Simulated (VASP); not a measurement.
# GaP (I-4m2) in VASP: G0W0 quasiparticle levels with PBEsol

Aim: the G0W0 quasiparticle levels of GaP with PBEsol.

All numbers are computed with VASP 6.6.1; they aren't measurements. Logs are shortened: lines on timing, memory, paths and dates and some standing lists are left out, and cuts for length are marked.

### Step 1. The cell of the first run

Symmetry: I-4m2, No. 119, tetragonal system. The conventional cell has a = 3.988 Å, b = 3.988 Å, c = 5.254 Å, α = 90.00°, β = 90.00°, γ = 90.00°. Within 3.2 Å of Ga (site symmetry -4m2) lie 4 P at 2.39 Å. Within 3.2 Å of P (site symmetry -4m2) lie 4 Ga at 2.39 Å.

### Step 2. G0W0 quasiparticle levels, PBEsol

POSCAR

```
GaP
1.0
    0.0000000000      2.8198361757      2.6267801270
    2.8198361757      0.0000000000      2.6267801270
    2.8198361757      2.8198361757      0.0000000000
Ga P
1 1
Direct
    0.0000000000      0.0000000000      0.0000000000
    0.2500000000      0.2500000000      0.2500000000
```

INCAR.step1

```
PREC = Accurate
ENCUT = 500
EDIFF = 1E-8
ISMEAR = 0
SIGMA = 0.01
LREAL = False
LASPH = True
NELM = 100
ALGO = Normal
LWAVE = True
LCHARG = False
GGA = PS
```

INCAR.step2

```
PREC = Accurate
ENCUT = 500
EDIFF = 1E-8
ISMEAR = 0
SIGMA = 0.01
LREAL = False
LASPH = True
NELM = 1
ALGO = Exact
LWAVE = True
LCHARG = False
GGA = PS
NBANDS = 238
LOPTICS = True
ISTART = 1
```

INCAR.step3

```
PREC = Accurate
ENCUT = 500
EDIFF = 1E-8
ISMEAR = 0
SIGMA = 0.01
LREAL = False
LASPH = True
ALGO = EVGW0
LWAVE = False
LCHARG = False
GGA = PS
NELMGW = 1
NBANDS = 238
ENCUTGW = 180.0
NOMEGA = 96
PRECFOCK = Fast
ISTART = 1
NBANDSGW = 17
OMEGAMAX = 20
```

KPOINTS

```
Automatic mesh
0
Gamma
  4 4 4
```

Potentials or basis: VASP PAW PBE potentials, release 64 (Ga_d_GW, P_GW).

Launch:

```bash
$ cat potpaw_PBE.64/Ga_d_GW/POTCAR potpaw_PBE.64/P_GW/POTCAR > POTCAR
$ cp INCAR.step1 INCAR
$ mpirun -np 1 vasp_std > vasp.out
$ cp INCAR.step2 INCAR
$ mpirun -np 1 vasp_std > vasp.out
$ cp INCAR.step3 INCAR
$ mpirun -np 1 vasp_std > vasp.out
```

OUTCAR:

```text
PREC = Accurate
   ENCUT = 500
   EDIFF = 1E-8
   ISMEAR = 0
   LREAL = False
   LASPH = True
   GGA = PS
   NELMGW = 1
   ENCUTGW = 180.0
   PRECFOCK = Fast
   ISTART = 1

 ion  position               nearest neighbor table
   1  0.000  0.000  0.000-   2 2.39   2 2.39   2 2.39   2 2.39
   2  0.250  0.250  0.250-   1 2.39   1 2.39   1 2.39   1 2.39

  LATTYP: Found a body centered tetragonal cell.
 ALAT       =     3.9878505633
 C/A-ratio  =     1.3173914545

  Lattice vectors:

 A1 = (   0.0000000000,  -2.8198361757,  -2.6267801270)
 A2 = (   0.0000000000,   2.8198361757,  -2.6267801270)
 A3 = (   2.8198361757,   0.0000000000,   2.6267801270)

Analysis of symmetry for initial positions (statically):
=====================================================================
 Subroutine PRICEL returns:
 Original cell was already a primitive cell.

 Routine SETGRP: Setting up the symmetry group for a
 body centered tetragonal supercell.

 Subroutine GETGRP returns: Found  8 space group operations
 (whereof  8 operations were pure point group operations)
 out of a pool of 16 trial point group operations.

The static configuration has the point symmetry D_2d.

Analysis of symmetry for dynamics (positions and initial velocities):
=====================================================================
 Subroutine PRICEL returns:
 Original cell was already a primitive cell.

 Routine SETGRP: Setting up the symmetry group for a
 body centered tetragonal supercell.

 Subroutine GETGRP returns: Found  8 space group operations
 (whereof  8 operations were pure point group operations)
 out of a pool of 16 trial point group operations.

The dynamic configuration has the point symmetry D_2d.

 Subroutine INISYM returns: Found  8 space group operations
 (whereof  8 operations are pure point group operations),
 and found     1 'primitive' translations

----------------------------------------------------------------------------------------

                                     Primitive cell

  volume of cell :      41.7736

[... 49 lines left out ...]
  0.500000  0.250000  0.000000      8.000000
 -0.250000  0.250000  0.000000      4.000000
  0.500000  0.500000  0.000000      1.000000
  0.250000  0.000000  0.250000      4.000000
  0.500000 -0.000000  0.250000     16.000000
 -0.250000  0.000000  0.250000      8.000000
 -0.250000  0.500000  0.250000      4.000000
  0.500000  0.000000  0.500000      2.000000
 -0.250000  0.250000  0.500000      2.000000
   k-points           NKPTS =     13   k-points in BZ     NKDIM =     64   number of bands    NBANDS=    238
   number of dos      NEDOS =    301   number of ions     NIONS =      2
   total plane-waves  NPLWV =  23520
   dimension x,y,z NGX =    28 NGY =   28 NGZ =   30
   dimension x,y,z NGXF=    56 NGYF=   56 NGZF=   60
   ions per type =               1   1
   NGX,Y,Z   is equivalent  to a cutoff of  12.08, 12.08, 12.51 a.u.
   NGXF,Y,Z  is equivalent  to a cutoff of  24.16, 24.16, 25.01 a.u.
 SYSTEM =  unknown system
   PREC   = accura    normal or accurate (medium, high low for compatibility)
   ISTART =      1    job   : 0-new  1-cont  2-samecut
   ICHARG =      0    charge: 1-file 2-atom 10-const
   ISPIN  =      1    spin polarized calculation?
   LNONCOLLINEAR =      F non collinear calculations
   LSORBIT =      F    spin-orbit coupling
   LASPH  =      T    aspherical Exc in radial PAW
   ENCUT  =  500.0 eV  36.75 Ry    6.06 a.u.   7.03  7.03  7.27*2*pi/ulx,y,z
   NELM   =     60;   NELMIN=  2; NELMDL=  0     # of ELM steps
   EDIFF  = 0.1E-07   stopping-criterion for ELM
   LREAL  =      F    real-space projection
   EDIFFG = 0.1E-06   stopping-criterion for IOM
   NSW    =      0    number of steps for IOM
   IBRION =     -1    ionic relax: 0-MD 1-quasi-New 2-CG
   NFREE  =      0    steps in history (QN), initial steepest desc. (CG)
   ISIF   =      0    stress and relaxation
   ISYM   =      3    0-nonsym 1-usesym 2-fastsym
   POTIM  = 0.5000    time-step for ionic-motion
   TEBEG  =    0.0;   TEEND  =   0.0 temperature during run
   PSTRESS=    0.0 pullay stress
   NELECT =      18.0000    total number of electrons
   NUPDOWN=      -1.0000    fix difference up-down
   EMIN   =  10.00;   EMAX   =-10.00  energy-range for DOS
   EFERMI =   0.00;   METHOD = LEGACY
   ISMEAR =     0;   SIGMA  =   0.01  broadening in eV -4-tet -1-fermi 0-gaus
   EFERMI_NEDOS =   21; number of points for ismear=-14 and -15
   IALGO  =     38    algorithm
   IMIX   =      4    mixing-type and parameters
     AMIX     =   0.40;   BMIX     =  1.00
     AMIX_MAG =   1.60;   BMIX_MAG =  1.00
  volume/ion in A,a.u.               =      20.89       140.95
  Fermi-wavevector in a.u.,A,eV,Ry     =   1.236512  2.336670 20.802806  1.528963
  Thomas-Fermi vector in A             =   2.371118
   LORBIT       =      0    0 simple, 1 ext, 2 COOP (PROOUT), +10 PAW based schemes
   GGA     = PS    functional components
   LHFCALC =     T    Hartree Fock is set to
   PRECFOCK=fast      Normal, Fast or Accurate (Low or Medium for compatibility)
   ENCUT4O =  -1.0   cutoff for four orbital integrals eV
   NKREDX  =     1    reduce k-point grid by
   NKREDY  =     1    reduce k-point grid by
   NKREDZ  =     1    reduce k-point grid by
   AEXX    =    1.0000 exact exchange contribution
   HFSCREEN=    0.0000 screening length (either q_TF or 0.3 A-1)
   HFSCREENC=   0.0000 screening length for correlation (either q_TF or 0.3 A-1)
   ENCUTFOCK=  -1.0 apply spherical cutoff to Coloumb kernel
   IVDW    =     0    specifies the selected vdW correction
   LEPSILON=     F    determine dielectric tensor
   LRPA    =     F    only Hartree local field effects (RPA)
   LRPAFORCE           =     F    calculate RPA forces
   ENCUTGW             = 180.0    cutoff for response function in eV
   ENCUTGWSOFT         = 144.0    soft cutoff for Coulomb kernel in GW response function in eV
   ENCUTLF             =  -1.0    cutoff for local field effects
   NELMGW              =     1    number of iterations in solving QP/BSE equation
   NELMHF              =     1    number of iterations in the inner HF iteration
   NKREDLFX            =     1    NKREDLFY  =   1   NKREDLFZ  =   1
 non-spin polarized calculation
 Gauss-broadening in eV      SIGMA  =   0.01
  energy-cutoff  :      500.00
  volume of cell :       41.77
 maximum number of plane-waves:      1080
  NGX = 18; NGY = 18; NGZ = 18
   NGX = 15   NGY = 15   NGZ = 15
 maximum number of plane-waves:       236
 NGX is ok and might be reduce to    18

 QP shifts <psi_nk| G(iteration)W_0 |psi_nk>: iteration 1
 for sc-GW calculations column KS-energies equals QP-energies in previous step
 and V_xc(KS)=  KS-energies - (<T + V_ion + V_H > + <T+V_H+V_ion>^1  + <V_x>^1)

 k-point   1 :       0.0000    0.0000    0.0000
  band No.  KS-energies  QP-energies   sigma(KS)   V_xc(KS)     V^pw_x(r,r')   Z            occupation Imag(sigma)

      1     -10.5400     -12.7537     -24.9307     -21.6559     -35.0079       0.6760       2.0000       0.1740
      2     -10.5400     -12.7537     -24.9307     -21.6559     -35.0079       0.6760       2.0000       0.1740
      3     -10.5203     -12.7325     -24.9418     -21.6720     -35.0381       0.6765       2.0000       0.1768
      4     -10.4525     -12.7115     -25.0840     -21.7759     -35.1375       0.6829       2.0000       0.1441
      5     -10.4395     -12.6750     -25.0655     -21.7625     -35.1210       0.6768       2.0000       0.1442
      6      -8.2752      -8.7365     -12.0822     -11.3473     -18.5157       0.6279       2.0000       0.9471
[... 248 lines left out ...]
      3     -10.4787     -12.7120     -25.0237     -21.7440     -35.1280       0.6809       2.0000       0.1708
      4     -10.4475     -12.6930     -25.0645     -21.7629     -35.1246       0.6801       2.0000       0.1443
      5     -10.4475     -12.6930     -25.0645     -21.7629     -35.1246       0.6801       2.0000       0.1443
      6      -5.3956      -5.9477     -13.4961     -12.6931     -19.1078       0.6876       2.0000       0.6575
[... 9 lines left out ...]
     16      16.6141      16.8235     -10.7530     -11.0380      -4.0647       0.7349       0.0000      -0.5750
     17      17.0456      17.0992     -10.0788     -10.1510      -3.7027       0.7420       0.0000      -0.6051
```

Wall time 9.1 min (1 thread of Intel Xeon Platinum 8488C (Sapphire Rapids), shared host); peak memory 0.63 GiB.

Results:

| Quantity | Value |
| --- | --- |
| Quasiparticle gap | 1.63 eV |
| Least direct quasiparticle gap | 2.09 eV |
| Band gap of the starting levels on the mesh | 1.03 eV |
| Least direct gap of the starting levels on the mesh | 1.21 eV |

Caveat: the k points lie up to 0.49 Å⁻¹ apart; bands, screening cutoff and mesh are small and nothing is extrapolated, so the quasiparticle values aren't converged.
